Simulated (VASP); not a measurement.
# In2PtSe2 (Immm) in VASP: single point with PBE

Aim: the single point of In2PtSe2 with PBE.

All numbers are computed with VASP 6.6.1; they aren't measurements. Logs are shortened: lines on timing, memory, paths and dates and some standing lists are left out, and cuts for length are marked.

### Step 1. The cell of the first run

The structure is orthorhombic, space group Immm (No. 71). Conventional cell: a = 3.721 Å, b = 7.897 Å, c = 8.871 Å, α = 90.00°, β = 90.00°, γ = 90.00°. Within 4.1 Å of In (site symmetry mm2) lie 6 Se at 3.12 to 3.44 Å and 2 Pt at 3.21 Å and 3 In at 3.64 to 3.72 Å. Pt (site symmetry mmm) has 4 Se at 2.52 Å and 4 In at 3.21 Å within 3.3 Å. Se (site symmetry m2m) has 2 Pt at 2.52 Å and 6 In at 3.12 to 3.44 Å and 1 Se at 3.40 Å within 3.5 Å.

The cell was generated, and may not be a known phase.

### Step 2. Single point, PBE

Input file INCAR:

```
SYSTEM = In2PtSe2
ALGO = Normal
EDIFF = 1E-6
ENCUT = 520
GGA = PE
ISIF = 2
ISMEAR = 0
LASPH = .TRUE.
LCHARG = .TRUE.
LELF = .TRUE.
LREAL = .FALSE.
LVHAR = .TRUE.
LWAVE = .FALSE.
NBANDS = 32
NELM = 80
PREC = Accurate
SIGMA = 0.1
```

Input file KPOINTS:

```
k-points
0
G
  12 12 12
  0 0 0
```

Input file POSCAR:

```
In2PtSe2
1.0
   -1.8605946604      3.9482518348      4.4357412601
    1.8605946604     -3.9482518348      4.4357412601
    1.8605946604      3.9482518348     -4.4357412601
In Pt Se
2 1 2
Direct
    0.2050352290      0.2050352290      0.0000000000
    0.7949647710      0.7949647710      0.0000000000
    0.5000000000      0.0000000000      0.5000000000
    0.7150308861      0.5000000000      0.2150308861
    0.2849691139      0.5000000000      0.7849691139
```

Potentials or basis: VASP PAW PBE potentials, release 64 (In_d, Pt, Se).

Command:

```
$ cat potpaw_PBE.64/In_d/POTCAR potpaw_PBE.64/Pt/POTCAR potpaw_PBE.64/Se/POTCAR > POTCAR
$ mpirun -np 1 vasp_std > vasp.out
```

OUTCAR:

```text
SYSTEM = In2PtSe2
   EDIFF = 1E-6
   ENCUT = 520
   GGA = PE
   ISIF = 2
   ISMEAR = 0
   LASPH = .TRUE.
   LREAL = .FALSE.
   NELM = 80
   PREC = Accurate

 ion  position               nearest neighbor table
   1  0.205  0.205  0.000-   4 3.12   5 3.12   3 3.21   3 3.21   2 3.64
   2  0.795  0.795  0.000-   4 3.12   5 3.12   3 3.21   3 3.21   1 3.64
   3  0.500  0.000  0.500-   4 2.52   5 2.52   4 2.52   5 2.52   1 3.21   2 3.21   1 3.21   2 3.21

   4  0.715  0.500  0.215-   3 2.52   3 2.52   2 3.12   1 3.12
   5  0.285  0.500  0.785-   3 2.52   3 2.52   1 3.12   2 3.12

  LATTYP: Found a body centered orthorhombic cell.
 ALAT       =     3.7211893208
 B/A-ratio  =     2.1220376038
 C/A-ratio  =     2.3840449263

  Lattice vectors:

 A1 = (  -1.8605946604,   3.9482518348,   4.4357412601)
 A2 = (   1.8605946604,  -3.9482518348,   4.4357412601)
 A3 = (   1.8605946604,   3.9482518348,  -4.4357412601)

Analysis of symmetry for initial positions (statically):
=====================================================================
 Subroutine PRICEL returns:
 Original cell was already a primitive cell.

 Routine SETGRP: Setting up the symmetry group for a
 body centered orthorhombic supercell.

 Subroutine GETGRP returns: Found  8 space group operations
 (whereof  8 operations were pure point group operations)
 out of a pool of  8 trial point group operations.

The static configuration has the point symmetry D_2h.

Analysis of symmetry for dynamics (positions and initial velocities):
=====================================================================
 Subroutine PRICEL returns:
 Original cell was already a primitive cell.

 Routine SETGRP: Setting up the symmetry group for a
 body centered orthorhombic supercell.

 Subroutine GETGRP returns: Found  8 space group operations
 (whereof  8 operations were pure point group operations)
 out of a pool of  8 trial point group operations.

The dynamic configuration has the point symmetry D_2h.

 Subroutine INISYM returns: Found  8 space group operations
 (whereof  8 operations are pure point group operations),
 and found     1 'primitive' translations

----------------------------------------------------------------------------------------

                                     Primitive cell

  volume of cell :     130.3415

  direct lattice vectors                    reciprocal lattice vectors
[... 95 lines left out ...]
   EDIFFG = 0.1E-04   stopping-criterion for IOM
   NSW    =      0    number of steps for IOM
   IBRION =     -1    ionic relax: 0-MD 1-quasi-New 2-CG
   NFREE  =      0    steps in history (QN), initial steepest desc. (CG)
   ISIF   =      2    stress and relaxation
   ISYM   =      2    0-nonsym 1-usesym 2-fastsym
   POTIM  = 0.5000    time-step for ionic-motion
   TEBEG  =    0.0;   TEEND  =   0.0 temperature during run
   PSTRESS=    0.0 pullay stress
   NELECT =      48.0000    total number of electrons
   NUPDOWN=      -1.0000    fix difference up-down
   EMIN   =  10.00;   EMAX   =-10.00  energy-range for DOS
   EFERMI =   0.00;   METHOD = LEGACY
   ISMEAR =     0;   SIGMA  =   0.10  broadening in eV -4-tet -1-fermi 0-gaus
   EFERMI_NEDOS =   21; number of points for ismear=-14 and -15
   IALGO  =     38    algorithm
   IMIX   =      4    mixing-type and parameters
     AMIX     =   0.40;   BMIX     =  1.00
     AMIX_MAG =   1.60;   BMIX_MAG =  1.00
  volume/ion in A,a.u.               =      26.07       175.92
  Fermi-wavevector in a.u.,A,eV,Ry     =   1.173440  2.217480 18.734705  1.376962
  Thomas-Fermi vector in A             =   2.309853
   LORBIT       =      0    0 simple, 1 ext, 2 COOP (PROOUT), +10 PAW based schemes
   GGA     = PE    functional components
   LHFCALC =     F    Hartree Fock is set to
   AEXX    =    0.0000 exact exchange contribution
   IVDW    =     0    specifies the selected vdW correction
   LEPSILON=     F    determine dielectric tensor
   LRPA    =     F    only Hartree local field effects (RPA)
 non-spin polarized calculation
 Gauss-broadening in eV      SIGMA  =   0.10
  energy-cutoff  :      520.00
  volume of cell :      130.34
 maximum number of plane-waves:      3540
 NGX is ok and might be reduce to    48

 number of electron      47.9999998 magnetization

 Free energy of the ion-electron system (eV)
  ---------------------------------------------------
  ext. energy  EPLUGINS =         0.00000000
  ---------------------------------------------------
  free energy    TOTEN  =       -19.60644670 eV

  energy without entropy =      -19.59923584  energy(sigma->0) =      -19.60284127

 E-fermi :   5.3233     XC(G=0):  -9.7190

 val. band max:        5.3186772132   @ k =   0.5000   0.5000   0.2500
 cond. band min:       5.3274100724   @ k =   0.2500   0.3333   0.0833
 fundamental gap:      0.0087328592
 Fermi energy:         5.3233400561

 k-point     1 :       0.0000    0.0000    0.0000
  band No.  band energies     occupation
      1      -9.1730      2.00000
      2      -9.1345      2.00000
      3      -9.0455      2.00000
      4      -9.0315      2.00000
      5      -8.9763      2.00000
      6      -8.9692      2.00000
[... 829 lines left out ...]
     31      10.7627      0.00000
     32      11.5488      0.00000

 [... further k-points ...]

------------------------ aborting loop because EDIFF is reached ----------------------------------------

  FORCE on cell =-STRESS in cart. coord.  units (eV):
  Direction    XX          YY          ZZ          XY          YZ          ZX
  --------------------------------------------------------------------------------------
  -------------------------------------------------------------------------------------
  Total        0.0039770      0.0173106     -0.0241655      0.0000000      0.0000000      0.0000000
  in kB        0.0488858      0.2127840     -0.2970455      0.0000000      0.0000000      0.0000000
  external PRESSURE =      -0.0117919 kB  Pullay stress =       0.0000000 kB

 VOLUME and BASIS-vectors are now :
 -----------------------------------------------------------------------------
  energy-cutoff  :      520.00
  volume of cell :      130.34
      direct lattice vectors                 reciprocal lattice vectors
    -1.860594660  3.948251835  4.435741260     0.000000000  0.126638325  0.112720732
     1.860594660 -3.948251835  4.435741260     0.268731288  0.000000000  0.112720732
     1.860594660  3.948251835 -4.435741260     0.268731288  0.126638325  0.000000000

 POSITION                                       TOTAL-FORCE (eV/Angst)
 -----------------------------------------------------------------------------------
      0.00000      0.00000      1.81897         0.000000      0.000000     -0.008008
      0.00000      0.00000      7.05252        -0.000000     -0.000000      0.008008
      0.00000      3.94825      0.00000        -0.000000     -0.000000     -0.000000
      0.00000      1.69799      4.43574        -0.000000      0.017206     -0.000000
      1.86059      2.25026      0.00000        -0.000000     -0.017206     -0.000000
 -----------------------------------------------------------------------------------
    total drift:                               -0.000000     -0.000000      0.000000

  FREE ENERGIE OF THE ION-ELECTRON SYSTEM (eV)
  ---------------------------------------------------
  free  energy   TOTEN  =       -19.6064467039 eV

  energy  without entropy=      -19.5992358381  energy(sigma->0) =      -19.60284127
```

OSZICAR:

```text
N       E                     dE             d eps       ncg     rms          rms(c)
DAV:   1     0.442991585135E+03    0.44299E+03   -0.21660E+04 17952   0.167E+03
DAV:   2     0.335996038879E+02   -0.40939E+03   -0.38760E+03 18480   0.434E+02
DAV:   3    -0.178309234483E+02   -0.51431E+02   -0.48719E+02 23216   0.154E+02
DAV:   4    -0.201008147650E+02   -0.22699E+01   -0.22577E+01 20224   0.326E+01
DAV:   5    -0.201986262949E+02   -0.97812E-01   -0.97785E-01 27512   0.697E+00    0.102E+01
DAV:   6    -0.197322362721E+02    0.46639E+00   -0.18288E+00 21096   0.127E+01    0.631E+00
DAV:   7    -0.196262788244E+02    0.10596E+00   -0.59122E-01 23064   0.631E+00    0.307E+00
DAV:   8    -0.196088142585E+02    0.17465E-01   -0.91183E-02 24400   0.180E+00    0.801E-01
DAV:   9    -0.196063115028E+02    0.25028E-02   -0.15594E-02 22024   0.112E+00    0.308E-01
DAV:  10    -0.196064251851E+02   -0.11368E-03   -0.20556E-03 25528   0.432E-01    0.119E-01
DAV:  11    -0.196064349465E+02   -0.97614E-05   -0.27857E-04 24688   0.154E-01    0.366E-02
DAV:  12    -0.196064460286E+02   -0.11082E-04   -0.47928E-05 21880   0.430E-02    0.123E-02
DAV:  13    -0.196064467039E+02   -0.67534E-06   -0.31978E-06 18816   0.144E-02
   1 F= -.19606447E+02 E0= -.19602841E+02  d E =-.721087E-02
```

stdout:

```text
POSCAR found type information on POSCAR InPtSe
 POSCAR found :  3 types and       5 ions
 scaLAPACK will be used
 LDA part: xc-table for (Slater+PW92), standard interpolation
 POSCAR, INCAR and KPOINTS ok, starting setup
 FFT: planning ... GRIDC
 FFT: planning ... GRID_SOFT
 FFT: planning ... GRID
 WAVECAR not read
 entering main loop
```

It took 17 min on 1 thread of Intel Xeon Platinum 8375C at 2.90GHz (Ice Lake), shared host; peak memory 1.2 GiB.

Results:

```
Free energy            : -19.6064 eV
Pressure               : 0.0 GPa
Largest force          : 0.017 eV/Å
Band gap on the k mesh : zero (bands 24 and 25 overlap by 1.06 eV)
```

Forces on the atoms (eV/Å):
```
In   0.000  0.000 -0.008
In   0.000  0.000  0.008
Pt   0.000  0.000  0.000
Se   0.000  0.017  0.000
Se   0.000 -0.017  0.000
```

Caveat: spin-orbit coupling is left out, which moves the levels of the heavy elements.
